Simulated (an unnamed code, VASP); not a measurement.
One calculation of AlAs, two programs

```
CELL_PARAMETERS angstrom
0.00000 2.83040 2.83040
2.83040 0.00000 2.83040
2.83040 2.83040 0.00000
ATOMIC_POSITIONS crystal
Al 0.00000 0.00000 0.00000
As 0.75000 0.75000 0.75000
```

Alike in both runs: task relaxation of cell and atoms; functional PBE; dispersion D3(BJ); k mesh 6 × 6 × 6; no spin polarisation.

|  | VASP | unnamed code |
| --- | --- | --- |
| version | VASP 6.6.1 | unnamed code |
| potentials or method | VASP PAW PBE potentials, release 64 (Al, As), cutoff 500 eV | plane waves, PAW |
| occupations | gaussian, width 0.01 eV | fixed |
| valence electrons in the cell | 8 | 18 |

```csv
,VASP,unnamed code,unnamed code less VASP
relaxed volume (Å³/atom),22.78,22.72,-0.061
relaxed length of the cell vector where the two differ most in proportion (Å),4.009,4.005,-0.0036
```

VASP's potentials hold 8 valence electrons a cell and the unnamed code's 18, so a difference there can come from the potentials and not from the codes.
